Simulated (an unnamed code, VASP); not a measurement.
NaHfO in VASP and in the unnamed code

File INCAR:

```
PREC     = Accurate       # precision mode
ENCUT    = 520            # plane-wave cutoff, eV
EDIFF    = 1E-6           # SCF threshold, eV
ISMEAR   = 0              # smearing method
SIGMA    = 0.1            # smearing width, eV
LREAL    = False          # projectors in reciprocal space
LASPH    = True           # aspherical terms in the spheres
NELM     = 80             # most SCF steps
ALGO     = Normal         # electronic algorithm
ISIF     = 2              # what is computed and relaxed
LWAVE    = False          # write WAVECAR
LCHARG   = False          # write CHGCAR
GGA      = PE             # functional
NBANDS   = 32             # bands
```

KPOINTS

```
regular mesh
0
Gamma
  6 4 4
```

File POSCAR:

```
NaHfO
1.0
    3.1670510963      0.0000000000      0.0000000000
    0.0000000000      5.4379118906      0.0000000000
    0.0000000000      0.0000000000      6.4956020074
Na Hf O
2 2 2
Direct
    0.5000000000      0.0000000000      0.2831120048
    0.0000000000      0.5000000000      0.4891996070
    0.0000000000      0.0000000000      0.8216330073
    0.5000000000      0.5000000000      0.9595268911
    0.5000000000      0.7592244510      0.7233801723
    0.5000000000      0.2407755490      0.7233801723
```

Input for the unnamed code:

```yaml
crystal:
  lattice:
    - [3.1670510963, 0.0, 0.0]
    - [0.0, 5.4379118906, 0.0]
    - [0.0, 0.0, 6.4956020074]
  atoms:
    - { symbol: Na, position: [0.5, 0.0, 0.2831120048] }
    - { symbol: Na, position: [0.0, 0.5, 0.489199607] }
    - { symbol: Hf, position: [0.0, 0.0, 0.8216330073] }
    - { symbol: Hf, position: [0.5, 0.5, 0.9595268911] }
    - { symbol: O, position: [0.5, 0.759224451, 0.7233801723] }
    - { symbol: O, position: [0.5, 0.240775549, 0.7233801723] }
basis:
  ecutwfc: 420
kpoints:
  mp_grid: { grid: [6, 4, 4] }
hamiltonian:
  xc: pbe
scf:
  occupations: { method: gaussian, width: 0.1 }
  lower_state_search: "off"
output:
  forces: true
  stress: true
  eigenvalues: true
```

Change from the starting cell: the structure that the rattled cell fell into.

Alike in both runs: task single point; functional PBE; k mesh 6 × 4 × 4; occupations gaussian, width 0.1 eV; no spin polarisation.

|  | VASP | unnamed code |
| --- | --- | --- |
| version | VASP 6.6.1 | unnamed code |
| potentials or method | VASP PAW PBE potentials, release 64 (Na_pv, Hf_pv, O) | scalar-relativistic, plane waves, PAW |
| plane-wave cutoff (eV) | 520 | 420 |
| valence electrons in the cell | 46 | 82 |

|  | VASP | unnamed code | unnamed code less VASP |
| --- | --- | --- | --- |
| gap on the k mesh at the Fermi level (eV) | none | none | - |
| pressure (GPa) | -0.8 | 0.0 | +0.81 |
| traceless stress, the component that is largest in VASP (GPa) | 0.62 | 0.39 | -0.226 |
| rms of the force components (eV/Å) | 0.048 | 0.031 | -0.0162 |

Atom by atom the forces differ by 0.073 eV/Å (rms over components). A gap of «none» marks a metal or a gap that the smearing closes. VASP's potentials hold 46 valence electrons a cell and the unnamed code's 82, so a difference there can come from the potentials and not from the codes.

Spin-orbit coupling is off throughout.

Cost of the runs:

- unnamed code: 8.3 s of wall time on 1 thread of an Intel Xeon Gold 6455B (Sapphire Rapids), started by `dft run input.yaml --threads 1 --pin off --max-ram 2560MiB --backend cpu --events-out ev --progress --plain --runs-dir out`.

Each time is that of a single run on a shared host, so it is rough. A run may also have computed things that aren't shown. The unnamed code was a development build. These times show the scale of the cost.
